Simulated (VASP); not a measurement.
A run of VASP 6.6.1 is set up as follows.

Contents of INCAR:

```
SYSTEM = LiBe
ALGO = Normal
EDIFF = 1E-6
ENCUT = 520
GGA = PE
ISIF = 2
ISMEAR = -1
LASPH = .TRUE.
LCHARG = .FALSE.
LREAL = .FALSE.
LWAVE = .FALSE.
NBANDS = 10
NELM = 100
PREC = Accurate
SIGMA = 0.1
```

The input KPOINTS:

```
k-points
0
G
  18 18 13
  0 0 0
```

The input POSCAR:

```
LiBe
1.0
    2.1309829067      0.0000000000      0.0000000000
    0.0000000000      2.1309829067      0.0000000000
    0.0000000000      0.0000000000      3.7773548850
Li Be
1 1
Direct
    0.0000000000      0.0000000000      0.0000000000
    0.5000000000      0.5000000000      0.5000000000
```

Potentials or basis: VASP PAW PBE potentials, release 64 (Li_sv, Be).

Command:

```sh
$ cat potpaw_PBE.64/Li_sv/POTCAR potpaw_PBE.64/Be/POTCAR > POTCAR
$ mpirun -np 1 vasp_std > vasp.out
```

Question: What does it give for the band gap on the k mesh?

Answer: Zero (an odd number of electrons rules out a gap without spin polarisation).

Timing: the PBE single point behind this (2 atoms in its input) took 20 s of wall time on one MPI rank of Intel Xeon (Emerald Rapids). The host was shared with other jobs, which can slow a run.
